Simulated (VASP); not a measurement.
A run of VASP 6.6.1 is set up as follows.

Contents of INCAR:

```
PREC     = Accurate       # precision mode
ENCUT    = 500            # plane-wave cutoff, eV
EDIFF    = 1E-6           # SCF threshold, eV
ISMEAR   = 0              # smearing method
SIGMA    = 0.02           # smearing width, eV
LREAL    = F              # projectors in reciprocal space
LASPH    = T              # aspherical terms in the spheres
NELM     = 120            # most SCF steps
ALGO     = Normal         # electronic algorithm
ISIF     = 2              # what is computed and relaxed
LWAVE    = F              # write WAVECAR
LCHARG   = F              # write CHGCAR
GGA      = PS             # functional
NBANDS   = 16             # bands
GGA_COMPAT= F
```

KPOINTS

```
Automatic mesh
0
Gamma
  10 10 10
```

File POSCAR:

```
CdSe
1.0
    0.0000000000      3.0409194086      3.0409194086
    3.0409194086      0.0000000000      3.0409194086
    3.0409194086      3.0409194086      0.0000000000
Cd Se
1 1
Direct
    0.0000000000      0.0000000000      0.0000000000
    0.2500000000      0.2500000000      0.2500000000
```

Potentials or basis: VASP PAW PBE potentials, release 64 (Cd, Se).

Command:

```console
$ cat potpaw_PBE.64/Cd/POTCAR potpaw_PBE.64/Se/POTCAR > POTCAR
$ mpirun -np 1 vasp_std > vasp.out
```

(1) Estimate the band gap on the k mesh.

(2) What does it give for the pressure?

Results:

(1) 0.48 eV.

(2) 0.3 GPa.

Caveat: semilocal functionals underestimate gaps, and a narrow one can read as zero; the PAW data sets were made with another functional, which shifts forces and pressure a little.

Run time: the PBEsol single point behind this (2 atoms in its input) took 47 s (wall time) on one MPI rank of Intel Xeon 8259CL. The host was shared with other jobs.
